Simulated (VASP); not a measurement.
The system is Mg3S2.

```
Mg S
1.0
    -0.00900   -3.61777    0.04333
     7.21569    0.01800   -0.04398
    -1.84566    1.71329    7.39410
Mg S
6 4
Direct
  0.99506 0.97737 0.99994
  0.00113 0.50289 0.01171
  0.35129 0.17890 0.68451
  0.29821 0.68761 0.71218
  0.73108 0.33435 0.31349
  0.62417 0.83114 0.31529
  0.16109 0.07319 0.32757
  0.18620 0.60377 0.32666
  0.83892 0.42317 0.66326
  0.81285 0.88761 0.64539
```

| Property | Result |
| --- | --- |
| Program | VASP 6.6.1 |
| Task | relaxation of cell and atoms |
| Functional | PBE |
| Potentials or basis | VASP PAW PBE potentials, release 64 (Mg, S) |
| Cutoff | 600 eV |
| k mesh | 4 × 2 × 4 |
| Occupations | gaussian, width 0.1 eV |
| Spin | no spin polarisation |

At the start: pressure 3.9 GPa; volume 19.33 Å³/atom.

Q: Where does the relaxation end?

A: Over 19 steps the energy falls by 82.8 meV/atom and the volume is 19.93 Å³/atom (+3.1 %); space group P1 (No. 1, to 0.1 Å) before, Imm2 (No. 44, to 0.1 Å).

The path:
| step | energy change (eV) | largest force (eV/Å) | pressure (GPa) | volume (Å³) |
| --- | --- | --- | --- | --- |
| 1 | 0.0000 | 1.8932 | 3.91 | 193.26 |
| 2 | -0.5021 | 0.8839 | -1.37 | 206.76 |
| 3 | -0.5122 | 0.7646 | -2.06 | 209.12 |
| 4 | -0.6669 | 0.5884 | -0.86 | 203.70 |
| 5 | -0.7260 | 0.6378 | 0.74 | 198.01 |
| 6 | -0.7796 | 0.3873 | 0.30 | 198.99 |
| 7 | -0.8034 | 0.3205 | -0.11 | 200.20 |
| 8 | -0.8175 | 0.1511 | -0.01 | 199.69 |
| 9 | -0.8200 | 0.0697 | 0.07 | 199.37 |
| 10 | -0.8221 | 0.0493 | -0.06 | 199.72 |
| 11 | -0.8229 | 0.0579 | -0.22 | 200.16 |
| 12 | -0.8242 | 0.0509 | -0.09 | 199.69 |
| 13 | -0.8249 | 0.0536 | 0.09 | 199.04 |
| 14 | -0.8259 | 0.0446 | 0.05 | 199.15 |
| 15 | -0.8267 | 0.0722 | -0.05 | 199.47 |
| 16 | -0.8268 | 0.0537 | -0.03 | 199.39 |
| 17 | -0.8275 | 0.0334 | -0.01 | 199.34 |
| 18 | -0.8280 | 0.0276 | 0.01 | 199.26 |
| 19 | -0.8284 | 0.0173 | -0.02 | 199.34 |

Final structure:
```
Mg S
1.0
     0.00013   -3.62591    0.00021
     7.25343   -0.00028   -0.00040
    -1.81470    1.81176    7.57936
Mg S
6 4
Cartesian
  5.3964 -1.7924 7.5703
  1.7408 -1.8018 7.5740
  0.0092 -0.0095 5.2602
  3.6391 -0.0071 5.3047
  1.8276 -1.8143 2.3322
  5.4479 -1.8129 2.3223
  0.0157 -0.0029 2.5060
  3.6418 -0.0031 2.5057
  1.8315 -1.8210 5.0528
  5.4564 -1.8215 5.0470
```

Caveat: the k points lie up to 0.45 Å⁻¹ apart in the final cell.

Time and hardware: the PBE cell relaxation behind this (10 atoms in its input) took 31 min of wall time on one MPI rank of virtual AMD Turin. Launch command: `mpirun -np 1 vasp_std > vasp.out`. The host was shared with other jobs, which can slow a run.
